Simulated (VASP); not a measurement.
# CaF7 (Im-3m) in VASP: further runs

Runs on CaF7. Level: PBE. Tasks: single point, relaxation of cell and atoms.

All numbers are computed with VASP 6.6.1; they aren't measurements. Logs are shortened: lines on timing, memory, paths and dates and some standing lists are left out, and cuts for length are marked.

### 1 The cell of the first run

It takes space group Im-3m (No. 229, cubic). The conventional cell has a = 5.633 Å, b = 5.633 Å, c = 5.633 Å, α = 90.00°, β = 90.00°, γ = 90.00°. Ca (site symmetry m-3m) has 14 F at 2.44 to 2.82 Å within 3.2 Å. Within 3.2 Å of F (site symmetry 4/mmm) lie 12 F at 2.44 to 2.82 Å and 2 Ca at 2.82 Å. Within 3.2 Å of F (site symmetry -3m) lie 2 Ca at 2.44 Å and 12 F at 2.44 to 2.82 Å.

The cell was generated, and may not be a known phase.

### 2 Single point, PBE

INCAR

```
SYSTEM = CaF7
PREC = Accurate
ENCUT = 600
EDIFF = 1E-6
ISMEAR = 0
SIGMA = 0.1
LREAL = .False.
LASPH = .True.
NELM = 120
ALGO = Normal
ISIF = 2
LWAVE = .False.
LCHARG = .True.
GGA = PE
LELF = .True.
LVHAR = .True.
NBANDS = 40
GGA_COMPAT = .False.
```

KPOINTS

```
Automatic mesh
0
Gamma
  4 4 4
  0 0 0
```

POSCAR

```
CaF7
1.0
   -2.8167246961      2.8167246961      2.8167246961
    2.8167246961     -2.8167246961      2.8167246961
    2.8167246961      2.8167246961     -2.8167246961
Ca F
1 7
Direct
    0.0000000000      0.0000000000      0.0000000000
    0.0000000000      0.5000000000      0.5000000000
    0.5000000000      0.5000000000      0.0000000000
    0.5000000000      0.0000000000      0.5000000000
    0.0000000000      0.0000000000      0.5000000000
    0.0000000000      0.5000000000      0.0000000000
    0.5000000000      0.0000000000      0.0000000000
    0.5000000000      0.5000000000      0.5000000000
```

Potentials or basis: VASP PAW PBE potentials, release 64 (Ca_sv, F).

The run is started by

```
$ cat potpaw_PBE.64/Ca_sv/POTCAR potpaw_PBE.64/F/POTCAR > POTCAR
$ mpirun -np 1 vasp_std > vasp.out
```

OUTCAR:

```text
SYSTEM = CaF7
   PREC = Accurate
   ENCUT = 600
   EDIFF = 1E-6
   ISMEAR = 0
   LREAL = .False.
   LASPH = .True.
   NELM = 120
   ISIF = 2
   GGA = PE

 ion  position               nearest neighbor table
   1  0.000  0.000  0.000-   5 2.44   6 2.44   7 2.44   8 2.44   5 2.44   6 2.44   7 2.44   8 2.44

   2  0.000  0.500  0.500-
   3  0.500  0.500  0.000-
   4  0.500  0.000  0.500-
   5  0.000  0.000  0.500-   1 2.44   1 2.44
   6  0.000  0.500  0.000-   1 2.44   1 2.44
   7  0.500  0.000  0.000-   1 2.44   1 2.44
   8  0.500  0.500  0.500-   1 2.44   1 2.44

  LATTYP: Found a body centered cubic cell.
 ALAT       =     5.6334493922

  Lattice vectors:

 A1 = (  -2.8167246961,   2.8167246961,   2.8167246961)
 A2 = (   2.8167246961,  -2.8167246961,   2.8167246961)
 A3 = (   2.8167246961,   2.8167246961,  -2.8167246961)

Analysis of symmetry for initial positions (statically):
=====================================================================
 Subroutine PRICEL returns:
 Original cell was already a primitive cell.

 Routine SETGRP: Setting up the symmetry group for a
 body centered cubic supercell.

 Subroutine GETGRP returns: Found 48 space group operations
 (whereof 48 operations were pure point group operations)
 out of a pool of 48 trial point group operations.

The static configuration has the point symmetry O_h .

Analysis of symmetry for dynamics (positions and initial velocities):
=====================================================================
 Subroutine PRICEL returns:
 Original cell was already a primitive cell.

 Routine SETGRP: Setting up the symmetry group for a
 body centered cubic supercell.

 Subroutine GETGRP returns: Found 48 space group operations
 (whereof 48 operations were pure point group operations)
 out of a pool of 48 trial point group operations.

The dynamic configuration has the point symmetry O_h .

 Subroutine INISYM returns: Found 48 space group operations
 (whereof 48 operations are pure point group operations),
 and found     1 'primitive' translations

----------------------------------------------------------------------------------------

                                     Primitive cell

  volume of cell :      89.3909

  direct lattice vectors                    reciprocal lattice vectors
    -2.816724696  2.816724696  2.816724696     0.000000000  0.177511136  0.177511136
     2.816724696 -2.816724696  2.816724696     0.177511136  0.000000000  0.177511136
     2.816724696  2.816724696 -2.816724696     0.177511136  0.177511136  0.000000000

  length of vectors
     4.878710285  4.878710285  4.878710285     0.251038656  0.251038656  0.251038656

  position of ions in fractional coordinates (direct lattice)
     0.000000000  0.000000000  0.000000000
     0.000000000  0.500000000  0.500000000
     0.500000000  0.500000000  0.000000000
     0.500000000  0.000000000  0.500000000
     0.000000000  0.000000000  0.500000000
     0.000000000  0.500000000  0.000000000
     0.500000000  0.000000000  0.000000000
     0.500000000  0.500000000  0.500000000

  ion indices of the primitive-cell ions
   primitive index   ion index
                 1           1
                 2           2
                 3           3
                 4           4
                 5           5
                 6           6
                 7           7
                 8           8

----------------------------------------------------------------------------------------

 KPOINTS: Automatic mesh

Automatic generation of k-mesh.
 Grid dimensions read from file:
 generate k-points for:    4    4    4

 Generating k-lattice:

  Cartesian coordinates                     Fractional coordinates (reciprocal lattice)
     0.000000000  0.044377784  0.044377784     0.250000000  0.000000000  0.000000000
     0.044377784  0.000000000  0.044377784     0.000000000  0.250000000  0.000000000
     0.044377784  0.044377784  0.000000000     0.000000000  0.000000000  0.250000000

  Length of vectors
     0.062759664  0.062759664  0.062759664

  Shift w.r.t. Gamma in fractional coordinates (k-lattice)
     0.000000000  0.000000000  0.000000000

 Subroutine IBZKPT returns following result:
 ===========================================

 Found      8 irreducible k-points:

 Following reciprocal coordinates:
            Coordinates               Weight
  0.000000  0.000000  0.000000      1.000000
  0.250000  0.000000  0.000000     12.000000
  0.500000  0.000000  0.000000      6.000000
  0.250000  0.250000  0.000000     24.000000
  0.250000  0.250000  0.250000      2.000000
 -0.250000  0.250000  0.250000      6.000000
  0.500000  0.500000  0.250000     12.000000
  0.500000  0.500000  0.500000      1.000000
   k-points           NKPTS =      8   k-points in BZ     NKDIM =      8   number of bands    NBANDS=     40
   number of dos      NEDOS =    301   number of ions     NIONS =      8
   total plane-waves  NPLWV =  64000
   dimension x,y,z NGX =    40 NGY =   40 NGZ =   40
   dimension x,y,z NGXF=    80 NGYF=   80 NGZF=   80
   ions per type =               1   7
   NGX,Y,Z   is equivalent  to a cutoff of  13.63, 13.63, 13.63 a.u.
   NGXF,Y,Z  is equivalent  to a cutoff of  27.26, 27.26, 27.26 a.u.
 SYSTEM =  CaF7
   PREC   = accura    normal or accurate (medium, high low for compatibility)
   ISTART =      0    job   : 0-new  1-cont  2-samecut
   ICHARG =      2    charge: 1-file 2-atom 10-const
   ISPIN  =      1    spin polarized calculation?
   LNONCOLLINEAR =      F non collinear calculations
   LSORBIT =      F    spin-orbit coupling
   LASPH  =      T    aspherical Exc in radial PAW
   ENCUT  =  600.0 eV  44.10 Ry    6.64 a.u.   9.74  9.74  9.74*2*pi/ulx,y,z
   NELM   =    120;   NELMIN=  2; NELMDL= -5     # of ELM steps
   EDIFF  = 0.1E-05   stopping-criterion for ELM
   LREAL  =      F    real-space projection
   EDIFFG = 0.1E-04   stopping-criterion for IOM
   NSW    =      0    number of steps for IOM
   IBRION =     -1    ionic relax: 0-MD 1-quasi-New 2-CG
   NFREE  =      0    steps in history (QN), initial steepest desc. (CG)
   ISIF   =      2    stress and relaxation
   ISYM   =      2    0-nonsym 1-usesym 2-fastsym
   POTIM  = 0.5000    time-step for ionic-motion
   TEBEG  =    0.0;   TEEND  =   0.0 temperature during run
   PSTRESS=    0.0 pullay stress
   NELECT =      59.0000    total number of electrons
   NUPDOWN=      -1.0000    fix difference up-down
   EMIN   =  10.00;   EMAX   =-10.00  energy-range for DOS
   EFERMI =   0.00;   METHOD = LEGACY
   ISMEAR =     0;   SIGMA  =   0.10  broadening in eV -4-tet -1-fermi 0-gaus
   EFERMI_NEDOS =   21; number of points for ismear=-14 and -15
   IALGO  =     38    algorithm
   IMIX   =      4    mixing-type and parameters
     AMIX     =   0.40;   BMIX     =  1.00
     AMIX_MAG =   1.60;   BMIX_MAG =  1.00
  volume/ion in A,a.u.               =      11.17        75.40
  Fermi-wavevector in a.u.,A,eV,Ry     =   1.425371  2.693560 27.642699  2.031681
  Thomas-Fermi vector in A             =   2.545762
   LORBIT       =      0    0 simple, 1 ext, 2 COOP (PROOUT), +10 PAW based schemes
   GGA     = PE    functional components
   LHFCALC =     F    Hartree Fock is set to
   AEXX    =    0.0000 exact exchange contribution
   IVDW    =     0    specifies the selected vdW correction
   LEPSILON=     F    determine dielectric tensor
   LRPA    =     F    only Hartree local field effects (RPA)
 non-spin polarized calculation
 Gauss-broadening in eV      SIGMA  =   0.10
  energy-cutoff  :      600.00
  volume of cell :       89.39
 maximum number of plane-waves:      3043
 NGX is ok and might be reduce to    40

 number of electron      59.0000045 magnetization

 Free energy of the ion-electron system (eV)
  ---------------------------------------------------
  ext. energy  EPLUGINS =         0.00000000
  ---------------------------------------------------
  free energy    TOTEN  =       -21.82309100 eV

  energy without entropy =      -21.73136905  energy(sigma->0) =      -21.77723003

 E-fermi :  -2.1909     XC(G=0): -10.2053

 val. band max:       -2.2286093832   @ k =   0.2500   0.2500   0.0000
 cond. band min:      -2.1776700629   @ k =   0.2500   0.2500   0.0000
 fundamental gap:      0.0509393204
 Fermi energy:        -2.1908636537

 k-point     1 :       0.0000    0.0000    0.0000
  band No.  band energies     occupation
      1     -38.6178      2.00000
      2     -23.3620      2.00000
      3     -22.1668      2.00000
      4     -22.1668      2.00000
      5     -22.1668      2.00000
      6     -22.1320      2.00000
[... 32 lines left out ...]
     39      14.6041      0.00000
     40      16.7152      0.00000

 k-point     2 :       0.2500    0.0000    0.0000
  band No.  band energies     occupation
      1     -38.6165      2.00000
      2     -23.2434      2.00000
      3     -22.3802      2.00000
      4     -22.2241      2.00000
      5     -22.1732      2.00000
      6     -22.1481      2.00000
[... 32 lines left out ...]
     39      14.0224      0.00000
     40      15.6299      0.00000

 k-point     3 :       0.5000    0.0000    0.0000
  band No.  band energies     occupation
      1     -38.6152      2.00000
      2     -23.0256      2.00000
      3     -22.6917      2.00000
      4     -22.2781      2.00000
      5     -22.1796      2.00000
      6     -22.1640      2.00000
[... 165 lines left out ...]
  band No.  band energies     occupation
      1     -38.6142      2.00000
      2     -22.8702      2.00000
      3     -22.6575      2.00000
      4     -22.4621      2.00000
      5     -22.1745      2.00000
      6     -22.0351      2.00000
[... 32 lines left out ...]
     39      12.6259      0.00000
     40      14.1238      0.00000

 k-point     8 :       0.5000    0.5000    0.5000
  band No.  band energies     occupation
      1     -38.6131      2.00000
      2     -22.5633      2.00000
      3     -22.5633      2.00000
      4     -22.5633      2.00000
      5     -22.3406      2.00000
      6     -22.3406      2.00000
[... 32 lines left out ...]
     39      13.5029      0.00000
     40      13.5029      0.00000

------------------------ aborting loop because EDIFF is reached ----------------------------------------

  FORCE on cell =-STRESS in cart. coord.  units (eV):
  Direction    XX          YY          ZZ          XY          YZ          ZX
  --------------------------------------------------------------------------------------
  -------------------------------------------------------------------------------------
  Total       -0.1446100     -0.1446100     -0.1446100      0.0000000     -0.0000000     -0.0000000
  in kB       -2.5918856     -2.5918856     -2.5918856      0.0000000     -0.0000000     -0.0000000
  external PRESSURE =      -2.5918856 kB  Pullay stress =       0.0000000 kB

 VOLUME and BASIS-vectors are now :
 -----------------------------------------------------------------------------
  energy-cutoff  :      600.00
  volume of cell :       89.39
      direct lattice vectors                 reciprocal lattice vectors
    -2.816724696  2.816724696  2.816724696     0.000000000  0.177511136  0.177511136
     2.816724696 -2.816724696  2.816724696     0.177511136  0.000000000  0.177511136
     2.816724696  2.816724696 -2.816724696     0.177511136  0.177511136  0.000000000

 POSITION                                       TOTAL-FORCE (eV/Angst)
 -----------------------------------------------------------------------------------
      0.00000      0.00000      0.00000        -0.000000     -0.000000      0.000000
      2.81672      0.00000      0.00000         0.000000      0.000000      0.000000
      0.00000      0.00000      2.81672        -0.000000     -0.000000      0.000000
      0.00000      2.81672      0.00000        -0.000000     -0.000000      0.000000
      1.40836      1.40836     -1.40836        -0.000000      0.000000     -0.000000
      1.40836     -1.40836      1.40836         0.000000      0.000000     -0.000000
     -1.40836      1.40836      1.40836        -0.000000     -0.000000      0.000000
      1.40836      1.40836      1.40836        -0.000000      0.000000      0.000000
 -----------------------------------------------------------------------------------
    total drift:                                0.000000     -0.000000      0.000000

  FREE ENERGIE OF THE ION-ELECTRON SYSTEM (eV)
  ---------------------------------------------------
  free  energy   TOTEN  =       -21.8230910026 eV

  energy  without entropy=      -21.7313690526  energy(sigma->0) =      -21.77723003
```

Run time: 54 s. Hardware: 1 thread of Intel Xeon (Emerald Rapids), shared host; peak memory 0.24 GiB.

What came out:

| Property | Result |
| --- | --- |
| Free energy | -21.8231 eV |
| Pressure | -0.3 GPa |
| Band gap on the k mesh | zero (an odd number of electrons rules out a gap without spin polarisation) |

Levels at points of the mesh, in eV from the Fermi level:
| k point | band 27 | band 28 | band 29 | band 30 | band 31 | band 32 |
| --- | --- | --- | --- | --- | --- | --- |
| (0.00, 0.00, 0.00) | 0.28 | 0.28 | 0.28 | 0.34 | 0.34 | 0.34 |
| (0.50, 0.00, 0.00) | -0.11 | -0.08 | -0.07 | 0.02 | 0.19 | 0.32 |
| (0.50, 0.50, 0.50) | -0.65 | -0.65 | -0.65 | -0.64 | -0.64 | -0.64 |

Caveat: the k points lie up to 0.39 Å⁻¹ apart, too coarse for converged energies and pressures of a metal; an odd number of electrons without spin polarisation forces a metal; a magnetic or distorted state may lie lower.

### 3 Relaxation of cell and atoms, PBE

This run uses another cell than the first one, of 13.46 Å³/atom.

INCAR

```
SYSTEM = CaF7
PREC = Accurate
ENCUT = 600
EDIFF = 1E-7
ISMEAR = 0
SIGMA = 0.1
LREAL = .FALSE.
LASPH = .TRUE.
NELM = 120
ALGO = Normal
ISIF = 3
LWAVE = .FALSE.
LCHARG = .FALSE.
GGA = PE
IBRION = 2
NSW = 90
EDIFFG = -0.04
GGA_COMPAT = .FALSE.
NELMIN = 4
```

KPOINTS

```
Automatic mesh
0
G
  4 4 4
  0 0 0
```

POSCAR, as its differences from that of step 2:

```diff
@@ -2,5 +2,5 @@
 1.0
-   -2.8167246961      2.8167246961      2.8167246961
-    2.8167246961     -2.8167246961      2.8167246961
-    2.8167246961      2.8167246961     -2.8167246961
+   -2.9970627100      2.9970627100      2.9970627100
+    2.9970627100     -2.9970627100      2.9970627100
+    2.9970627100      2.9970627100     -2.9970627100
 Ca F
```

Potentials or basis: VASP PAW PBE potentials, release 64 (Ca_sv, F).

The run is started by

```
$ cat potpaw_PBE.64/Ca_sv/POTCAR potpaw_PBE.64/F/POTCAR > POTCAR
$ mpirun -np 1 vasp_std > vasp.out
```

OUTCAR:

```text
SYSTEM = CaF7
   PREC = Accurate
   ENCUT = 600
   EDIFF = 1E-7
   ISMEAR = 0
   LREAL = .FALSE.
   LASPH = .TRUE.
   NELM = 120
   ISIF = 3
   GGA = PE
   IBRION = 2
   NSW = 90
   EDIFFG = -0.04
   NELMIN = 4

 ion  position               nearest neighbor table
   1  0.000  0.000  0.000-
   2  0.000  0.500  0.500-
   3  0.500  0.500  0.000-
   4  0.500  0.000  0.500-
   5  0.000  0.000  0.500-
   6  0.000  0.500  0.000-
   7  0.500  0.000  0.000-
   8  0.500  0.500  0.500-

  LATTYP: Found a body centered cubic cell.
 ALAT       =     5.9941254200

  Lattice vectors:

 A1 = (  -2.9970627100,   2.9970627100,   2.9970627100)
 A2 = (   2.9970627100,  -2.9970627100,   2.9970627100)
 A3 = (   2.9970627100,   2.9970627100,  -2.9970627100)

Analysis of symmetry for initial positions (statically):
[... 214 lines left out ...]
 E-fermi :  -2.8890     XC(G=0):  -9.7008

 val. band max:       -2.9226091359   @ k =   0.2500   0.2500   0.0000
 cond. band min:      -2.8783202818   @ k =   0.2500   0.2500   0.0000
 fundamental gap:      0.0442888541
 Fermi energy:        -2.8889554947

 k-point     1 :       0.0000    0.0000    0.0000
  band No.  band energies     occupation
      1     -39.7025      2.00000
      2     -23.6326      2.00000
      3     -22.6748      2.00000
      4     -22.6748      2.00000
      5     -22.6748      2.00000
      6     -22.6567      2.00000
[... 376 lines left out ...]
--------------------------------------- Ionic step        4  -------------------------------------------

 number of electron      59.0000053 magnetization

 Free energy of the ion-electron system (eV)
  ---------------------------------------------------
  ext. energy  EPLUGINS =         0.00000000
  ---------------------------------------------------
  free energy    TOTEN  =       -21.89163487 eV

  energy without entropy =      -21.80103342  energy(sigma->0) =      -21.84633414

 E-fermi :  -2.1138     XC(G=0): -10.2627

 val. band max:       -2.1517349146   @ k =   0.2500   0.2500   0.0000
 cond. band min:      -2.1003813759   @ k =   0.2500   0.2500   0.0000
 fundamental gap:      0.0513535387
 Fermi energy:        -2.1137775673

 k-point     1 :       0.0000    0.0000    0.0000
  band No.  band energies     occupation
      1     -38.4973      2.00000
      2     -23.3332      2.00000
      3     -22.1095      2.00000
      4     -22.1095      2.00000
      5     -22.1095      2.00000
      6     -22.0728      2.00000
[... 328 lines left out ...]
  FREE ENERGIE OF THE ION-ELECTRON SYSTEM (eV)
  ---------------------------------------------------
  free  energy   TOTEN  =       -21.8916348658 eV

  energy  without entropy=      -21.8010334195  energy(sigma->0) =      -21.84633414

 reached required accuracy - stopping structural energy minimisation
```

OSZICAR:

```text
N       E                     dE             d eps       ncg     rms          rms(c)
DAV:   1     0.553711771557E+03    0.55371E+03   -0.36441E+04   560   0.184E+03
DAV:   2     0.130816072378E+02   -0.54063E+03   -0.53567E+03   703   0.434E+02
DAV:   3    -0.205838914815E+02   -0.33665E+02   -0.33052E+02   591   0.115E+02
[... 48 lines left out ...]
DAV:   7    -0.218916332171E+02   -0.48265E-04   -0.98484E-05   849   0.590E-02    0.278E-03
DAV:   8    -0.218916331446E+02    0.72481E-07   -0.24493E-06   638   0.954E-03    0.244E-03
DAV:   9    -0.218916346993E+02   -0.15547E-05   -0.19289E-07   523   0.219E-03    0.380E-04
DAV:  10    -0.218916348229E+02   -0.12361E-06   -0.15350E-08   307   0.849E-04    0.851E-05
DAV:  11    -0.218916348658E+02   -0.42949E-07   -0.42894E-09   307   0.393E-04
   4 F= -.21891635E+02 E0= -.21846334E+02  d E =-.531458E+00
```

It took 4.7 min on 1 thread of Intel Xeon (Emerald Rapids), shared host; peak memory 0.28 GiB.

Results:

| Property | Result |
| --- | --- |
| Free energy | -21.8916 eV |
| Relaxed volume | 11.06 Å³/atom |
| Relaxed cell | a = 4.862 Å, b = 4.862 Å, c = 4.862 Å, α = 109.47°, β = 109.47°, γ = 109.47° |
| Space group after relaxing (to 0.1 Å) | Im-3m (No. 229) |
| Energy gained by relaxing | 66.4 meV/atom |
| Ionic steps | 4 |
| Pressure after relaxing | 0.2 GPa |
| Band gap on the k mesh | zero (an odd number of electrons rules out a gap without spin polarisation) |

Step by step:
```csv
step,energy change (eV),largest force (eV/Å),pressure (GPa),volume (Å³)
1,0.0000,0.0000,-7.32,107.68
2,-0.3646,0.0000,-4.97,98.38
3,-0.5279,0.0000,-0.90,90.05
4,-0.5315,0.0000,0.20,88.45
```

Final structure:
```xyz
8
Lattice="-2.8069 2.8069 2.8069 2.8069 -2.8069 2.8069 2.8069 2.8069 -2.8069" Properties=species:S:1:pos:R:3 pbc="T T T"
Ca    0.0000    5.6137    0.0000
F     2.8069    0.0000    0.0000
F     2.8069    2.8069    0.0000
F     0.0000    2.8069    0.0000
F    -1.4034    4.2103    1.4034
F     1.4034   -1.4034    1.4034
F     4.2103    1.4034    1.4034
F     1.4034    1.4034    1.4034
```

Caveat: the k points lie up to 0.40 Å⁻¹ apart in the final cell, too coarse for converged energies and pressures of a metal; the volume moved by over 15 % at a fixed basis, so the end points are rough; an odd number of electrons without spin polarisation forces a metal; a magnetic or distorted state may lie lower.

The gap in the log of VASP goes by the Fermi energy; the results here count the filled bands.